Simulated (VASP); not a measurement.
A run of VASP 6.6.1:

File INCAR:

```
ALGO = Normal ; EDIFF = 1E-6
ENCUT = 500 ; GGA = PE
GGA_COMPAT = False ; ISIF = 2
ISMEAR = -1 ; LASPH = True
LCHARG = False ; LREAL = False
LWAVE = False ; NBANDS = 26
NELM = 120 ; PREC = Accurate
SIGMA = 0.02
```

KPOINTS

```
k-points
0
Gamma
  6 6 4
```

File POSCAR:

```
ZnGeSb2
1.0
    4.3293953816      0.0000000000      0.0000000000
    0.0000000000      4.3293953816      0.0000000000
    0.0000000000      0.0000000000      6.0774914103
Zn Sb Ge
1 2 1
Direct
    0.0000000000      0.0000000000      0.0000000000
    0.0000000000      0.5000000000      0.2389723065
    0.5000000000      0.0000000000      0.7610276935
    0.5000000000      0.5000000000      0.5000000000
```

Potentials or basis: VASP PAW PBE potentials, release 64 (Zn, Sb, Ge_d).

The run is started by

```console
$ cat potpaw_PBE.64/Zn/POTCAR potpaw_PBE.64/Sb/POTCAR potpaw_PBE.64/Ge_d/POTCAR > POTCAR
$ mpirun -np 1 vasp_std > vasp.out
```

Hardware: 1 thread of Intel(R) Xeon(R) Processor (Emerald Rapids), on a shared host.

Question: How long does it take, and how much memory?

Answer: Wall time 72 s on 1 thread of Intel(R) Xeon(R) Processor (Emerald Rapids), with other jobs on the host, peak memory 0.27 GiB. Counts: scf iterations 13, k points 30.
